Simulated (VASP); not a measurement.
# Tb2N (I4/mmm) in VASP: relaxation of cell and atoms with PBE

Aim: the relaxation of cell and atoms of Tb2N with PBE.

All numbers are computed with VASP 6.6.1; they aren't measurements. Logs are shortened: lines on timing, memory, paths and dates and some standing lists are left out, and cuts for length are marked.

## (1) The cell of the first run

It takes space group I4/mmm (No. 139, tetragonal). The conventional cell has a = 3.130 Å, b = 3.130 Å, c = 11.823 Å, α = 90.00°, β = 90.00°, γ = 90.00°. Within 3.5 Å of Tb (site symmetry 4mm) lie 4 N at 2.62 Å and 5 Tb at 2.82 to 3.13 Å. N (site symmetry 4/mmm) has 8 Tb at 2.62 Å and 4 N at 3.13 Å within 3.5 Å.

The cell was generated, and may not be a known phase.

## (2) Relaxation of cell and atoms, PBE

Contents of INCAR:

```
SYSTEM = Tb2N
PREC     = Accurate       ! precision mode
ENCUT    = 600            ! plane-wave cutoff, eV
EDIFF    = 1E-7           ! SCF threshold, eV
ISMEAR   = 0              ! smearing method
SIGMA    = 0.1            ! smearing width, eV
LREAL    = .FALSE.        ! projectors in reciprocal space
LASPH    = .TRUE.         ! aspherical terms in the spheres
NELM     = 200            ! most SCF steps
ALGO     = Normal         ! electronic algorithm
ISIF     = 3              ! what is computed and relaxed
LWAVE    = .FALSE.        ! write WAVECAR
LCHARG   = .FALSE.        ! write CHGCAR
GGA      = PE             ! functional
IBRION   = 2              ! ionic algorithm
NSW      = 100            ! ionic steps
EDIFFG   = -0.01          ! ionic threshold
GGA_COMPAT= .FALSE.      
NELMIN   = 4            
LMAXMIX  = 6              ! l up to which the mixer works
```

Contents of KPOINTS:

```
regular mesh
0
G
  20 20 20
  0 0 0
```

Contents of POSCAR:

```
Tb2N
1.0
   -1.5652116249      1.5652116249      5.9115348319
    1.5652116249     -1.5652116249      5.9115348319
    1.5652116249      1.5652116249     -5.9115348319
Tb N
2 1
Direct
    0.6192554164      0.6192554164      0.0000000000
    0.3807445836      0.3807445836      0.0000000000
    0.0000000000      0.0000000000      0.0000000000
```

Potentials or basis: VASP PAW PBE potentials, release 64 (Tb_3, N), 4f in core.

The run is started by

```bash
> cat potpaw_PBE.64/Tb_3/POTCAR potpaw_PBE.64/N/POTCAR > POTCAR
> mpirun -np 1 vasp_std > vasp.out
```

OUTCAR:

```text
SYSTEM = Tb2N
   PREC = Accurate
   ENCUT = 600
   EDIFF = 1E-7
   ISMEAR = 0
   LREAL = .FALSE.
   LASPH = .TRUE.
   NELM = 200
   ISIF = 3
   GGA = PE
   IBRION = 2
   NSW = 100
   EDIFFG = -0.01
   NELMIN = 4

 ion  position               nearest neighbor table
   1  0.619  0.619  0.000-   3 2.62   3 2.62   3 2.62   3 2.62   2 2.82   2 3.80   2 3.80   2 3.80
                             2 3.80
   2  0.381  0.381  0.000-   3 2.62   3 2.62   3 2.62   3 2.62   1 2.82   1 3.80   1 3.80   1 3.80
                             1 3.80
   3  0.000  0.000  0.000-   1 2.62   1 2.62   1 2.62   2 2.62   1 2.62   2 2.62   2 2.62   2 2.62

  LATTYP: Found a body centered tetragonal cell.
 ALAT       =     3.1304232498
 C/A-ratio  =     3.7768278346

  Lattice vectors:

 A1 = (  -1.5652116249,   1.5652116249,   5.9115348319)
 A2 = (   1.5652116249,  -1.5652116249,   5.9115348319)
 A3 = (   1.5652116249,   1.5652116249,  -5.9115348319)

Analysis of symmetry for initial positions (statically):
=====================================================================
 Subroutine PRICEL returns:
 Original cell was already a primitive cell.

 Routine SETGRP: Setting up the symmetry group for a
 body centered tetragonal supercell.

 Subroutine GETGRP returns: Found 16 space group operations
 (whereof 16 operations were pure point group operations)
 out of a pool of 16 trial point group operations.

The static configuration has the point symmetry D_4h.

Analysis of symmetry for dynamics (positions and initial velocities):
=====================================================================
 Subroutine PRICEL returns:
 Original cell was already a primitive cell.

 Routine SETGRP: Setting up the symmetry group for a
 body centered tetragonal supercell.

 Subroutine GETGRP returns: Found 16 space group operations
 (whereof 16 operations were pure point group operations)
 out of a pool of 16 trial point group operations.

The dynamic configuration has the point symmetry D_4h.

 Subroutine INISYM returns: Found 16 space group operations
 (whereof 16 operations are pure point group operations),
 and found     1 'primitive' translations

----------------------------------------------------------------------------------------

                                     Primitive cell

  volume of cell :      57.9304

  direct lattice vectors                    reciprocal lattice vectors
    -1.565211625  1.565211625  5.911534832     0.000000000  0.319445621  0.084580403
     1.565211625 -1.565211625  5.911534832     0.319445621  0.000000000  0.084580403
     1.565211625  1.565211625 -5.911534832     0.319445621  0.319445621  0.000000000

  length of vectors
     6.312370310  6.312370310  6.312370310     0.330453249  0.330453249  0.451764330

  position of ions in fractional coordinates (direct lattice)
     0.619255416  0.619255416  0.000000000
     0.380744584  0.380744584  0.000000000
     0.000000000  0.000000000  0.000000000

  ion indices of the primitive-cell ions
   primitive index   ion index
                 1           1
                 2           2
                 3           3

----------------------------------------------------------------------------------------

 KPOINTS: regular mesh

Automatic generation of k-mesh.
 Grid dimensions read from file:
 generate k-points for:   20   20   20

 Generating k-lattice:

  Cartesian coordinates                     Fractional coordinates (reciprocal lattice)
     0.000000000  0.015972281  0.004229020     0.050000000  0.000000000  0.000000000
     0.015972281  0.000000000  0.004229020     0.000000000  0.050000000  0.000000000
     0.015972281  0.015972281  0.000000000     0.000000000  0.000000000  0.050000000

  Length of vectors
     0.016522662  0.016522662  0.022588217

  Shift w.r.t. Gamma in fractional coordinates (k-lattice)
     0.000000000  0.000000000  0.000000000

 Subroutine IBZKPT returns following result:
 ===========================================

 Found    641 irreducible k-points:

 Following reciprocal coordinates:
            Coordinates               Weight
  0.000000  0.000000  0.000000      1.000000
  0.050000 -0.000000  0.000000      8.000000
  0.100000  0.000000  0.000000      8.000000
  0.150000  0.000000  0.000000      8.000000
  0.200000  0.000000  0.000000      8.000000
  0.250000  0.000000 -0.000000      8.000000
[... 16 lines left out ...]
 -0.400000  0.050000  0.000000     16.000000
 -0.350000  0.050000  0.000000     16.000000
 [... further k-points ...]
   k-points           NKPTS =    641   k-points in BZ     NKDIM =    641   number of bands    NBANDS=     15
   number of dos      NEDOS =    301   number of ions     NIONS =      3
   total plane-waves  NPLWV = 125000
   dimension x,y,z NGX =    50 NGY =   50 NGZ =   50
   dimension x,y,z NGXF=   100 NGYF=  100 NGZF=  100
   ions per type =               2   1
   NGX,Y,Z   is equivalent  to a cutoff of  13.17, 13.17, 13.17 a.u.
   NGXF,Y,Z  is equivalent  to a cutoff of  26.34, 26.34, 26.34 a.u.
 SYSTEM =  Tb2N
   PREC   = accura    normal or accurate (medium, high low for compatibility)
   ISTART =      0    job   : 0-new  1-cont  2-samecut
   ICHARG =      2    charge: 1-file 2-atom 10-const
   ISPIN  =      1    spin polarized calculation?
   LNONCOLLINEAR =      F non collinear calculations
   LSORBIT =      F    spin-orbit coupling
   LASPH  =      T    aspherical Exc in radial PAW
   ENCUT  =  600.0 eV  44.10 Ry    6.64 a.u.  12.61 12.61 12.61*2*pi/ulx,y,z
   NELM   =    200;   NELMIN=  4; NELMDL= -5     # of ELM steps
   EDIFF  = 0.1E-06   stopping-criterion for ELM
   LREAL  =      F    real-space projection
   EDIFFG = -.1E-01   stopping-criterion for IOM
   NSW    =    100    number of steps for IOM
   IBRION =      2    ionic relax: 0-MD 1-quasi-New 2-CG
   NFREE  =      1    steps in history (QN), initial steepest desc. (CG)
   ISIF   =      3    stress and relaxation
   ISYM   =      2    0-nonsym 1-usesym 2-fastsym
   POTIM  = 0.5000    time-step for ionic-motion
   TEBEG  =    0.0;   TEEND  =   0.0 temperature during run
   PSTRESS=    0.0 pullay stress
   NELECT =      23.0000    total number of electrons
   NUPDOWN=      -1.0000    fix difference up-down
   EMIN   =  10.00;   EMAX   =-10.00  energy-range for DOS
   EFERMI =   0.00;   METHOD = LEGACY
   ISMEAR =     0;   SIGMA  =   0.10  broadening in eV -4-tet -1-fermi 0-gaus
   EFERMI_NEDOS =   21; number of points for ismear=-14 and -15
   IALGO  =     38    algorithm
   IMIX   =      4    mixing-type and parameters
     AMIX     =   0.40;   BMIX     =  1.00
     AMIX_MAG =   1.60;   BMIX_MAG =  1.00
  volume/ion in A,a.u.               =      19.31       130.31
  Fermi-wavevector in a.u.,A,eV,Ry     =   1.203230  2.273775 19.698004  1.447762
  Thomas-Fermi vector in A             =   2.338989
   LORBIT       =      0    0 simple, 1 ext, 2 COOP (PROOUT), +10 PAW based schemes
   GGA     = PE    functional components
   LHFCALC =     F    Hartree Fock is set to
   AEXX    =    0.0000 exact exchange contribution
   IVDW    =     0    specifies the selected vdW correction
   LEPSILON=     F    determine dielectric tensor
   LRPA    =     F    only Hartree local field effects (RPA)
 conjugate gradient relaxation of ions
 non-spin polarized calculation
 Gauss-broadening in eV      SIGMA  =   0.10
  energy-cutoff  :      600.00
  volume of cell :       57.93
 maximum number of plane-waves:      1959
   NGX = 25   NGY = 25   NGZ = 25

--------------------------------------- Ionic step        1  -------------------------------------------

 number of electron      23.0000001 magnetization

 Free energy of the ion-electron system (eV)
  ---------------------------------------------------
  ext. energy  EPLUGINS =         0.00000000
  ---------------------------------------------------
  free energy    TOTEN  =       -18.66921376 eV

  energy without entropy =      -18.65889325  energy(sigma->0) =      -18.66405350

------------------------ aborting loop because EDIFF is reached ----------------------------------------

  FORCE on cell =-STRESS in cart. coord.  units (eV):
  Direction    XX          YY          ZZ          XY          YZ          ZX
  --------------------------------------------------------------------------------------
  -------------------------------------------------------------------------------------
  Total       -0.1482823     -0.1482823      0.1727390      0.0000000      0.0000000      0.0000000
  in kB       -4.1010346     -4.1010346      4.7774333      0.0000000      0.0000000      0.0000000
  external PRESSURE =      -1.1415453 kB  Pullay stress =       0.0000000 kB

 VOLUME and BASIS-vectors are now :
 -----------------------------------------------------------------------------
  energy-cutoff  :      600.00
  volume of cell :       57.93
      direct lattice vectors                 reciprocal lattice vectors
    -1.565211625  1.565211625  5.911534832     0.000000000  0.319445621  0.084580403
     1.565211625 -1.565211625  5.911534832     0.319445621  0.000000000  0.084580403
     1.565211625  1.565211625 -5.911534832     0.319445621  0.319445621  0.000000000
[... 112 lines left out ...]
 POSITION                                       TOTAL-FORCE (eV/Angst)
 -----------------------------------------------------------------------------------
      0.00000      0.00000      7.35434         0.000000      0.000000     -0.001777
      0.00000      0.00000      4.53315         0.000000      0.000000      0.001777
      1.56153      1.56153      5.94375        -0.000000     -0.000000     -0.000000
 -----------------------------------------------------------------------------------
    total drift:                               -0.000000      0.000000     -0.000000

  FREE ENERGIE OF THE ION-ELECTRON SYSTEM (eV)
  ---------------------------------------------------
  free  energy   TOTEN  =       -18.6704939218 eV

  energy  without entropy=      -18.6600151820  energy(sigma->0) =      -18.66525455

--------------------------------------- Ionic step        5  -------------------------------------------

 number of electron      23.0000000 magnetization

 Free energy of the ion-electron system (eV)
  ---------------------------------------------------
  ext. energy  EPLUGINS =         0.00000000
  ---------------------------------------------------
  free energy    TOTEN  =       -18.67050003 eV

  energy without entropy =      -18.66002927  energy(sigma->0) =      -18.66526465

 E-fermi :   4.7971     XC(G=0): -10.9676

 val. band max:        4.7960552337   @ k =  -0.4000   0.1000   0.0000
 cond. band min:       4.7984592139   @ k =  -0.1500   0.0500   0.0000
 fundamental gap:      0.0024039802
 Fermi energy:         4.7970667819

 k-point     1 :       0.0000    0.0000    0.0000
  band No.  band energies     occupation
      1     -18.9003      2.00000
      2     -17.4907      2.00000
      3     -17.4907      2.00000
      4     -17.3574      2.00000
      5     -17.3574      2.00000
      6     -17.2253      2.00000
      7      -8.9944      2.00000
      8       0.0514      2.00000
      9       1.9554      2.00000
     10       2.9268      2.00000
     11       2.9268      2.00000
     12       3.8214      2.00000
     13       4.2692      2.00000
     14       4.6900      1.87015
     15       7.5600      0.00000
[... 397 lines left out ...]
 k-point    24 :      -0.3500    0.0500    0.0000
  band No.  band energies     occupation
      1     -18.6407      2.00000
      2     -18.5911      2.00000
      3     -18.3119      2.00000
      4     -17.4308      2.00000
      5     -17.2842      2.00000
      6     -17.2050      2.00000
      7      -8.4544      2.00000
      8       0.2582      2.00000
      9       1.7784      2.00000
     10       2.6870      2.00000
     11       3.7210      2.00000
     12       4.9547      0.02581
     13       5.2176      0.00000
     14       5.6099      0.00000
     15       8.0526      0.00000

 [... further k-points ...]
[... 5 lines left out ...]
  --------------------------------------------------------------------------------------
  -------------------------------------------------------------------------------------
  Total       -0.0013155     -0.0013155     -0.0197786      0.0000000      0.0000000      0.0000000
  in kB       -0.0363763     -0.0363763     -0.5469276      0.0000000      0.0000000      0.0000000
  external PRESSURE =      -0.2065601 kB  Pullay stress =       0.0000000 kB

 VOLUME and BASIS-vectors are now :
 -----------------------------------------------------------------------------
  energy-cutoff  :      600.00
  volume of cell :       57.94
      direct lattice vectors                 reciprocal lattice vectors
    -1.561313990  1.561313990  5.942031096     0.000000000  0.320243079  0.084146312
     1.561313990 -1.561313990  5.942031096     0.320243079  0.000000000  0.084146312
     1.561313990  1.561313990 -5.942031096     0.320243079  0.320243079  0.000000000

 POSITION                                       TOTAL-FORCE (eV/Angst)
 -----------------------------------------------------------------------------------
      0.00000      0.00000      7.35262        -0.000000     -0.000000     -0.006496
      0.00000      0.00000      4.53144        -0.000000     -0.000000      0.006496
      0.00000      0.00000      0.00000         0.000000      0.000000     -0.000000
 -----------------------------------------------------------------------------------
    total drift:                                0.000000      0.000000     -0.000000

  FREE ENERGIE OF THE ION-ELECTRON SYSTEM (eV)
  ---------------------------------------------------
  free  energy   TOTEN  =       -18.6705000283 eV

  energy  without entropy=      -18.6600292654  energy(sigma->0) =      -18.66526465

 reached required accuracy - stopping structural energy minimisation
```

It took 3 h on 1 thread of AMD EPYC 7R43 (Zen 3), shared host; peak memory 0.89 GiB.

Results:

| Item | Value |
| --- | --- |
| Free energy | -18.6705 eV |
| Relaxed volume | 19.31 Å³/atom |
| Relaxed cell | a = 6.339 Å, b = 6.339 Å, c = 6.339 Å, α = 151.48°, β = 151.48°, γ = 40.77° |
| Space group after relaxing (to 0.1 Å) | I4/mmm (No. 139) |
| Energy gained by relaxing | 0.4 meV/atom |
| Ionic steps | 5 |
| Pressure after relaxing | 0.0 GPa |
| Largest force after relaxing | 0.006 eV/Å |
| Band gap on the k mesh | zero (an odd number of electrons rules out a gap without spin polarisation) |

Forces in eV/Å, atoms in the order of the input:
```
Tb   0.000  0.000 -0.006
Tb   0.000  0.000  0.006
N    0.000  0.000  0.000
```

The path:
| step | energy change (eV) | largest force (eV/Å) | pressure (GPa) | volume (Å³) |
| --- | --- | --- | --- | --- |
| 1 | 0.0000 | 0.0721 | -0.11 | 57.93 |
| 2 | -0.0011 | 0.0408 | 0.12 | 57.81 |
| 3 | -0.0011 | 0.0300 | 0.21 | 57.78 |
| 4 | -0.0013 | 0.0018 | -0.06 | 57.97 |
| 5 | -0.0013 | 0.0065 | -0.02 | 57.94 |

Final structure:
```cif
data_structure
_symmetry_space_group_name_H-M 'P 1'
_symmetry_Int_Tables_number 1
_cell_length_a 6.3390
_cell_length_b 6.3390
_cell_length_c 6.3390
_cell_angle_alpha 151.482
_cell_angle_beta 151.482
_cell_angle_gamma 40.770
_cell_volume 57.94
loop_
_atom_site_label
_atom_site_type_symbol
_atom_site_fract_x
_atom_site_fract_y
_atom_site_fract_z
_atom_site_occupancy
Tb1 Tb 0.61870 0.61870 0.00000 1
Tb2 Tb 0.38130 0.38130 0.00000 1
N1 N 0.00000 0.00000 0.00000 1
```

Caveat: spin-orbit coupling is left out, which moves the levels of the heavy elements; the 4f electrons are frozen in the core, so they carry no moment and show no levels; the run has no spin polarisation. Spin polarisation is off, so any magnetic state and its effect on volume and gap are missing.
